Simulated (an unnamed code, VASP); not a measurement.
NaH: VASP beside the unnamed code

Contents of INCAR:

```
PREC = Accurate ; ENCUT = 600
EDIFF = 1E-7 ; ISMEAR = 0
SIGMA = 0.02 ; LREAL = False
LASPH = True ; NELM = 60
ALGO = Normal ; ISIF = 3
LWAVE = False ; LCHARG = False
GGA = PE ; IBRION = 2
NSW = 100 ; EDIFFG = -0.005
```

File KPOINTS:

```
regular mesh
0
Gamma
  9 9 4
```

POSCAR

```
NaH
1.0
    3.4506810000      0.0000000000      0.0000000000
   -1.7253410000      2.9883770000      0.0000000000
    0.0000000000      0.0000000000      8.4524080000
Na H
3 3
Direct
    0.0000000000      0.0000000000      0.0000000000
    0.3333333300      0.6666666700      0.3333333300
    0.6666666700      0.3333333300      0.6666666700
    0.6666666700      0.3333333300      0.1666666700
    0.0000000000      0.0000000000      0.5000000000
    0.3333333300      0.6666666700      0.8333333300
```

Input for the unnamed code:

```yaml
crystal:
  lattice:
    - [3.450681, 0.0, 0.0]
    - [-1.725341, 2.988377, 0.0]
    - [0.0, 0.0, 8.452408]
  atoms:
    - { symbol: Na, position: [0.0, 0.0, 0.0] }
    - { symbol: H, position: [0.66666667, 0.33333333, 0.16666667] }
    - { symbol: Na, position: [0.33333333, 0.66666667, 0.33333333] }
    - { symbol: H, position: [0.0, 0.0, 0.5] }
    - { symbol: Na, position: [0.66666667, 0.33333333, 0.66666667] }
    - { symbol: H, position: [0.33333333, 0.66666667, 0.83333333] }
basis:
  ecutwfc: 420
kpoints:
  mp_grid: { grid: [9, 9, 4] }
hamiltonian:
  xc: pbe
scf:
  occupations: { method: gaussian, width: 0.02 }
output:
  forces: true
  stress: true
  eigenvalues: true
  write_density: true
  write_potential: true
  elf: true
  volumetric_format: npy
relax:
  adjacent_minimum: "off"
  f_tol: 0.005
  max_steps: 80
  cell: { stress_tol: 0.05 }
```

Alike in both runs: task relaxation of cell and atoms; functional PBE; k mesh 9 × 9 × 4; occupations gaussian, width 0.02 eV; no spin polarisation.

```csv
,VASP,unnamed code
version,VASP 6.6.1,unnamed code
potentials or method,"VASP PAW PBE potentials, release 64 (Na_pv, H)","scalar-relativistic, plane waves, PAW"
plane-wave cutoff (eV),600,420
valence electrons in the cell,24,30
```

|  | VASP | unnamed code | unnamed code less VASP |
| --- | --- | --- | --- |
| gap on the k mesh at the Fermi level, each at its own relaxed structure (eV) | 3.79 | 3.80 | +0.006 |
| relaxed volume (Å³/atom) | 14.12 | 14.08 | -0.035 |

VASP's potentials hold 24 valence electrons a cell and the unnamed code's 30, so a difference there can come from the potentials and not from the codes.

Cost of the runs:

- unnamed code: 11 s of wall time on 1 thread of an Arm Neoverse V1, started by `dft run input.yaml --threads 1 --pin off --max-ram 2560MiB --backend cpu --events-out ev --progress --plain --runs-dir out`.

Each time is that of a single run on a host shared with other jobs, which can slow it. The unnamed code's time covers its whole relaxation, of 3 steps. The unnamed code was a development build. These times show the scale of the cost.
